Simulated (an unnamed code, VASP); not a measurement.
# Two plane-wave programs on Ga26AsP27

```
As Ga P
1.0
     0.00000    8.17575    8.17575
     8.17575    0.00000    8.17575
     8.17575    8.17575    0.00000
As Ga P
1 26 27
Direct
  0.00006 0.99964 0.00070
  0.00018 0.00013 0.33511
  0.00002 0.00002 0.66517
  0.00026 0.33496 0.00016
  0.00017 0.33320 0.33335
  0.99999 0.33471 0.66514
  0.00023 0.66462 0.00018
  0.00005 0.66465 0.33512
  0.00020 0.66656 0.66653
  0.33493 0.00020 0.00035
  0.33329 0.00009 0.33338
  0.33478 0.99996 0.66532
  0.33329 0.33317 0.00029
  0.33329 0.33320 0.33339
  0.33339 0.33338 0.66662
  0.33499 0.66465 0.00025
  0.33343 0.66659 0.33333
  0.33330 0.66656 0.66663
  0.66495 0.00003 0.00007
  0.66474 0.00011 0.33498
  0.66654 0.00020 0.66650
  0.66487 0.33484 0.00009
  0.66662 0.33336 0.33339
  0.66657 0.33335 0.66661
  0.66660 0.66649 0.00023
  0.66661 0.66657 0.33334
  0.66653 0.66667 0.66656
  0.08755 0.08771 0.08771
  0.08407 0.08398 0.41627
  0.08711 0.08698 0.73882
  0.08413 0.41584 0.08418
  0.08404 0.41571 0.41621
  0.08331 0.41637 0.75015
  0.08757 0.73718 0.08766
  0.08333 0.75013 0.41635
  0.08326 0.75005 0.75019
  0.41610 0.08398 0.08421
  0.41577 0.08395 0.41630
  0.41636 0.08330 0.75032
  0.41600 0.41578 0.08420
  0.41664 0.41659 0.41663
  0.41657 0.41657 0.75024
  0.41640 0.75018 0.08329
  0.41661 0.75009 0.41663
  0.41634 0.75002 0.75025
  0.73787 0.08734 0.08727
  0.75016 0.08330 0.41634
  0.75008 0.08328 0.75010
  0.75022 0.41629 0.08329
  0.75016 0.41658 0.41662
  0.75004 0.41646 0.75012
  0.75023 0.75003 0.08327
  0.75007 0.75014 0.41640
  0.74997 0.74997 0.74998
```

Alike in both runs: task single point; functional PBE; k mesh 1 × 1 × 1; occupations gaussian, width 0.05 eV; collinear spin.

|  | VASP | unnamed code |
| --- | --- | --- |
| version | VASP 6.6.1 | unnamed code |
| potentials or method | VASP PAW PBE potentials, release 64 (As, Ga_d, P) | scalar-relativistic, plane waves, PAW |
| plane-wave cutoff (eV) | 520 | 420 |
| valence electrons in the cell | 478 | 488 |

The unnamed code gave:

| Quantity | Value |
| --- | --- |
| gap on the k mesh at the Fermi level (eV) | 1.37 |
| rms of the force components (eV/Å) | 0.010 |
| net moment per atom (μB) | 0.00 |

**Question.** Which values does VASP return?

**Answer.** gap on the k mesh at the Fermi level (eV): 1.36; rms of the force components (eV/Å): 0.009; net moment per atom (μB): 0.00.

Atom by atom the forces differ by 0.002 eV/Å (rms over components). VASP's potentials hold 478 valence electrons a cell and the unnamed code's 488, so a difference there can come from the potentials and not from the codes. The unnamed code's warnings: seeded moment not kept.

How long it took:

- unnamed code: 75 s of wall time on 8 threads of an Intel Xeon 6975P-C (Granite Rapids), started by `dft run input.yaml --threads 8 --pin off --max-ram 16384MiB --backend cpu --events-out ev --progress --plain --runs-dir out`.

Each run was timed once on a shared host, so it is rough. A time includes anything else that the run computed. The unnamed code was a development build. These times show the scale of the cost.
